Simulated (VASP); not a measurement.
Input of a VASP 6.6.1 run:

Contents of INCAR:

```
  PREC = Accurate
  ENCUT = 600
  EDIFF = 1E-6
  ISMEAR = -1
  SIGMA = 0.05
  LREAL = False
  LASPH = True
  NELM = 200
  ALGO = Normal
  ISIF = 2
  LWAVE = False
  LCHARG = False
  ISPIN = 2
  MAGMOM = 1.7
  LORBIT = 11
  LMAXMIX = 4
  GGA = CA
  NBANDS = 14
  GGA_COMPAT = False
```

File KPOINTS:

```
Automatic mesh
0
Gamma
  17 17 17
```

POSCAR

```
Co
1.0
    2.2554270947      0.0000000000      0.0000000000
    0.0000000000      2.2554270947      0.0000000000
    0.0000000000      0.0000000000      2.2554270947
Co
1
Direct
    0.0000000000      0.0000000000      0.0000000000
```

Potentials or basis: VASP PAW LDA potentials, release 64 (Co).

The run is started by

```sh
$ cat potpaw_LDA.64/Co/POTCAR > POTCAR
$ mpirun -np 1 vasp_std > vasp.out
```

Q: Predict the net moment.

A: 1.47 μB per cell.

Q: What does it give for the site moments?

A: Co +1.46 μB.

Time and hardware: the LDA single point behind this took 50 s (wall time) on one MPI rank of Intel Xeon 8481C. The host was shared, so the time is rough.
